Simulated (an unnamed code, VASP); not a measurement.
## Zr2Si4GePd: VASP beside the unnamed code

```
Zr Si Ge Pd
1.0
    -2.96090    2.96090    3.77966
     2.96090   -2.96090    3.77966
     2.96090    2.96090   -3.77966
Zr Si Ge Pd
2 4 1 1
Cartesian
  0.0000 2.9609 0.0000
  2.9609 0.0000 0.0000
  -1.1908 1.1908 5.6865
  1.1908 -1.1908 5.6865
  1.7701 1.7701 -1.9069
  1.1908 1.1908 1.8728
  0.0000 0.0000 3.7797
  0.0000 0.0000 0.0000
```

Change from the starting cell: species swapped into the K2SnHgSe4 type (I-42m, No. 121).

Alike in both runs: task relaxation of cell and atoms; functional PBE; k mesh 8 × 8 × 8; occupations gaussian, width 0.1 eV; no spin polarisation.

|  | VASP | unnamed code |
| --- | --- | --- |
| version | VASP 6.6.1 | unnamed code |
| potentials or method | VASP PAW PBE potentials, release 64 (Zr_sv, Si, Ge_d, Pd) | scalar-relativistic, plane waves, PAW |
| plane-wave cutoff (eV) | 500 | 420 |
| valence electrons in the cell | 64 | 72 |

|  | VASP | unnamed code | unnamed code less VASP |
| --- | --- | --- | --- |
| gap on the k mesh at the Fermi level, each at its own relaxed structure (eV) | none | none | - |
| relaxed volume (Å³/atom) | 16.60 | 16.60 | -0.006 |
| relaxed length of the cell vector where the two differ most in proportion (Å) | 5.632 | 5.631 | -0.0003 |

A gap of «none» marks a metal or a gap that the smearing closes. VASP's potentials hold 64 valence electrons a cell and the unnamed code's 72, so a difference there can come from the potentials and not from the codes.

Time and hardware:

- unnamed code: 146 s of wall time on 1 thread of an Intel Xeon Platinum 8488C (Sapphire Rapids), started by `dft run input.yaml --threads 1 --pin off --max-ram 2560MiB --backend cpu --events-out ev --progress --plain --runs-dir out`.

Each run was timed once on a shared host, so it is rough. The unnamed code's time covers its whole relaxation, of 6 steps. The unnamed code was a development build. These times show the scale of the cost.
